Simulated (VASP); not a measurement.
Crystal: ZrSc3F2.

```
Zr Sc F
1.0
     4.50408    0.00000    0.00000
     0.00000    4.50408    0.00000
     0.00000    0.00000    5.59339
Zr Sc F
1 3 2
Direct
  0.00000 0.00000 0.03569
  0.50000 0.50000 0.14755
  0.00000 0.00000 0.55404
  0.50000 0.50000 0.70814
  0.50000 0.00000 0.55244
  0.00000 0.50000 0.55244
```

The cell was generated, and may not be a known phase.

```yaml
Program: VASP 6.6.1
Task: relaxation of cell and atoms
Functional: PBE
Potentials_or_basis: VASP PAW PBE potentials, release 64 (Zr_sv, Sc_sv, F_h)
Cutoff: 1350 eV
k_mesh: 4 × 4 × 4
Occupations: gaussian, width 0.1 eV
Spin: no spin polarisation
```

At the start: pressure 0.5 GPa; volume 18.91 Å³/atom.

Q: Where does the relaxation end?

A: Over 42 steps the energy falls by 638.8 meV/atom and the volume is 18.16 Å³/atom (-4.0 %); space group P4mm (No. 99, to 0.1 Å) before and after.

Step by step:
| step | energy change (eV) | largest force (eV/Å) | pressure (GPa) | volume (Å³) |
| --- | --- | --- | --- | --- |
| 1 | 0.0000 | 1.6396 | 0.54 | 113.47 |
| 3 | -1.3965 | 1.9659 | 1.99 | 113.39 |
| 5 | -1.7383 | 1.8949 | -0.46 | 118.40 |
| 7 | -1.8445 | 0.4093 | -10.73 | 151.89 |
| 9 | -2.5460 | 1.0680 | -5.67 | 132.58 |
| 11 | -2.8815 | 0.6408 | -2.19 | 128.32 |
| 13 | -2.9239 | 0.7739 | -1.60 | 126.47 |
| 15 | -2.9609 | 1.6023 | 3.70 | 115.22 |
| 17 | -3.0346 | 1.3684 | 1.30 | 118.79 |
| 19 | -3.2808 | 1.2562 | 1.14 | 112.63 |
| 21 | -3.4162 | 0.6857 | 0.18 | 112.72 |
| 23 | -3.7641 | 0.3245 | -1.14 | 113.10 |
| 25 | -3.7922 | 0.1852 | 0.37 | 110.31 |
| 27 | -3.8003 | 0.1435 | 0.24 | 110.35 |
| 29 | -3.8093 | 0.1790 | -0.12 | 110.57 |
| 31 | -3.8207 | 0.1542 | 0.29 | 109.56 |
| 33 | -3.8224 | 0.1413 | 0.75 | 108.64 |
| 35 | -3.8287 | 0.0951 | 0.53 | 108.48 |
| 37 | -3.8303 | 0.0911 | 0.47 | 108.37 |
| 39 | -3.8317 | 0.0754 | 0.18 | 108.76 |
| 41 | -3.8324 | 0.0468 | -0.12 | 109.10 |
| 42 | -3.8327 | 0.0181 | -0.01 | 108.95 |

Final structure:
```
CELL_PARAMETERS angstrom
3.71149 0.00000 0.00000
0.00000 3.71149 0.00000
0.00000 0.00000 7.90950
ATOMIC_POSITIONS crystal
Zr 0.00000 0.00000 0.01665
Sc 0.50000 0.50000 0.17159
Sc 0.00000 0.00000 0.42055
Sc 0.50000 0.50000 0.76922
F 0.50000 0.00000 0.58615
F 0.00000 0.50000 0.58615
```

Caveat: a cell axis changed by over 15 % at a fixed basis, so the end point is rough.

Timing: the PBE cell relaxation behind this (6 atoms in its input) took 1.9 h (wall time) on one MPI rank of AMD EPYC 9R45 (Zen 5). The command was `mpirun -np 1 vasp_std > vasp.out`. The host was shared with other jobs.
